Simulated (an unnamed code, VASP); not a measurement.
Two plane-wave programs on BN

File INCAR:

```
ALGO = Normal
EDIFF = 1E-6
ENCUT = 520
GGA = CA
ISIF = 2
ISMEAR = 0
LASPH = True
LCHARG = False
LREAL = False
LWAVE = False
NBANDS = 16
NELM = 80
PREC = Accurate
SIGMA = 0.05
```

Contents of KPOINTS:

```
k-points
0
Gamma
  12 12 4
```

File POSCAR:

```
BN
1.0
    2.5478973179      0.0000000000      0.0000000000
   -1.2739486590      2.2065438035      0.0000000000
    0.0000000000      0.0000000000      6.4922971558
B N
2 2
Direct
    0.3333333333      0.6666666667      0.2500000000
    0.6666666667      0.3333333333      0.7500000000
    0.3333333333      0.6666666667      0.7500000000
    0.6666666667      0.3333333333      0.2500000000
```

Input for the unnamed code:

```yaml
crystal:
  lattice:
    - [2.5478973179, 0.0, 0.0]
    - [-1.273948659, 2.2065438035, 0.0]
    - [0.0, 0.0, 6.4922971558]
  atoms:
    - { symbol: B, position: [0.3333333333, 0.6666666667, 0.25] }
    - { symbol: B, position: [0.6666666667, 0.3333333333, 0.75] }
    - { symbol: "N", position: [0.3333333333, 0.6666666667, 0.75] }
    - { symbol: "N", position: [0.6666666667, 0.3333333333, 0.25] }
basis:
  ecutwfc: 520.0
kpoints:
  mp_grid: { grid: [12, 12, 4] }
hamiltonian:
  xc: lda
  pseudopotentials: { kind: paw, paw: { folder: soft_1 } }
scf:
  occupations: { method: gaussian, width: 0.05 }
output:
  forces: true
  stress: true
  eigenvalues: true
```

Alike in both runs: task single point; functional LDA; k mesh 12 × 12 × 4; occupations gaussian, width 0.05 eV; no spin polarisation.

|  | VASP | unnamed code |
| --- | --- | --- |
| version | VASP 6.6.1 | unnamed code |
| potentials or method | VASP PAW LDA potentials, release 64 (B, N), cutoff 520 eV | scalar-relativistic, plane waves, PAW |
| valence electrons in the cell | 16 | 16 |

|  | VASP | unnamed code | unnamed code less VASP |
| --- | --- | --- | --- |
| gap on the k mesh at the Fermi level (eV) | 3.93 | 3.94 | +0.011 |
| least direct gap on the mesh (eV) | 4.29 | 4.30 | +0.011 |
| pressure (GPa) | -15.7 | -16.2 | -0.54 |
| traceless stress, the component that is largest in VASP (GPa) | 15.36 | 16.08 | +0.717 |

LDA's correlation is that of Perdew and Zunger in VASP and of Perdew and Wang (1992) in the unnamed code.

Cost of the runs:

|  | unnamed code | VASP |
| --- | --- | --- |
| wall time | 1.2 s | not given |
| run on | 1 thread | 1 core |
| processor | Intel Xeon 6975P-C (Granite Rapids) | Intel Xeon 8259CL |
| launch command | `dft run input.yaml --threads 1 --pin off --max-ram 2048MiB --backend cpu --events-out ev --progress --plain --runs-dir out` | `mpirun -np 1 vasp_std > vasp.out` |

Each time is that of a single run on a host shared with other jobs, which can slow it. A time includes anything else that the run computed. The unnamed code was a development build. These times show the scale of the cost.
